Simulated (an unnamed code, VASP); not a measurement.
**SiF: VASP beside the unnamed code**

POSCAR

```
SiF
1.0
    3.9708338427      0.0000000000      0.0000000000
   -1.9854169214      3.4388429819      0.0000000000
    0.0000000000      0.0000000000      6.2606157956
Si F
2 2
Direct
    0.6666666667      0.3333333333      0.9442615267
    0.3333333333      0.6666666667      0.0557384733
    0.6666666667      0.3333333333      0.6843038551
    0.3333333333      0.6666666667      0.3156961449
```

Contents of INCAR.step1:

```
SYSTEM = SiF
ALGO = Normal
EDIFF = 1E-5
ENCUT = 520
GGA = PE
ISIF = 2
ISMEAR = 0
KPAR = 2
LASPH = .True.
LREAL = .False.
LWAVE = .True.
NBANDS = 19
NELM = 100
PREC = Accurate
SIGMA = 0.02
```

File INCAR.step2:

```
SYSTEM = SiF
ALGO = Normal
EDIFF = 1E-7
ENCUT = 520
GGA = PE
HFSCREEN = 0.2079
ISIF = 2
ISMEAR = 0
ISTART = 1
KPAR = 2
LASPH = .True.
LCHARG = .True.
LHFCALC = .True.
LREAL = .False.
LVHAR = .True.
LWAVE = .False.
NBANDS = 19
NELM = 100
PREC = Accurate
PRECFOCK = Normal
SIGMA = 0.02
```

KPOINTS

```
k-points
0
Gamma
  6 6 4
  0 0 0
```

Input for the unnamed code:

```yaml
crystal:
  lattice:
    - [3.9708338427, 0.0, 0.0]
    - [-1.9854169214, 3.4388429819, 0.0]
    - [0.0, 0.0, 6.2606157956]
  atoms:
    - { symbol: Si, position: [0.6666666667, 0.3333333333, 0.9442615267] }
    - { symbol: Si, position: [0.3333333333, 0.6666666667, 0.0557384733] }
    - { symbol: F, position: [0.6666666667, 0.3333333333, 0.6843038551] }
    - { symbol: F, position: [0.3333333333, 0.6666666667, 0.3156961449] }
basis:
  ecutwfc: 420
kpoints:
  mp_grid: { grid: [6, 6, 4] }
  band_path:
    path:
      - [[0.0, 0.0, 0.0], [0.5, 0.0, 0.0], [0.33333333, 0.33333333, 0.0], [0.0, 0.0, 0.0], [0.0, 0.0, 0.5], [0.5, 0.0, 0.5], [0.33333333, 0.33333333, 0.5], [0.0, 0.0, 0.5]]
      - [[0.5, 0.0, 0.5], [0.5, 0.0, 0.0]]
      - [[0.33333333, 0.33333333, 0.5], [0.33333333, 0.33333333, 0.0]]
    npoints: 4
hamiltonian:
  xc: hse06
scf:
  occupations: { method: gaussian, width: 0.02 }
output:
  forces: true
  stress: true
  eigenvalues: true
  populations: true
  dos: { projected: true, de: 0.02 }
  bader: false
  write_density: true
  write_potential: true
  elf: true
  volumetric_format: npy
```

Alike in both runs: task single point; functional HSE06; k mesh 6 × 6 × 4; occupations gaussian, width 0.02 eV; no spin polarisation.

|  | VASP | unnamed code |
| --- | --- | --- |
| version | VASP 6.6.1 | unnamed code |
| potentials or method | VASP PAW PBE potentials, release 64 (Si, F) | scalar-relativistic, plane waves, PAW |
| plane-wave cutoff (eV) | 520 | 420 |
| valence electrons in the cell | 22 | 22 |

The unnamed code gave:

```
gap on the k mesh at the Fermi level (eV)                     : 1.45
least direct gap on the mesh (eV)                             : 1.45
pressure (GPa)                                                : -2.0
traceless stress, the component that is largest in VASP (GPa) : -2.14
rms of the force components (eV/Å)                            : 0.336
```

Task: Estimate VASP's values.

Result: gap on the k mesh at the Fermi level (eV): 1.46; least direct gap on the mesh (eV): 1.46; pressure (GPa): -1.8; traceless stress, the component that is largest in VASP (GPa): -1.26; rms of the force components (eV/Å): 0.218.

Atom by atom the forces differ by 0.120 eV/Å (rms over components). The functional is the same, so the differences come from potentials, cutoffs and numerics. The unnamed code's warnings: stress exchange threshold loose, stress scf threshold loose.

Cost of the runs:

- unnamed code: 7.7 min of wall time on 1 thread of an Intel Xeon 6975P-C (Granite Rapids), started by `dft run input.yaml --threads 1 --pin off --max-ram 2560MiB --backend cpu --events-out ev --progress --plain --runs-dir out`.

Each time is that of a single run on a host shared with other jobs, which can slow it. A run may also have computed things that aren't shown. The unnamed code was a development build. These times show the scale of the cost.
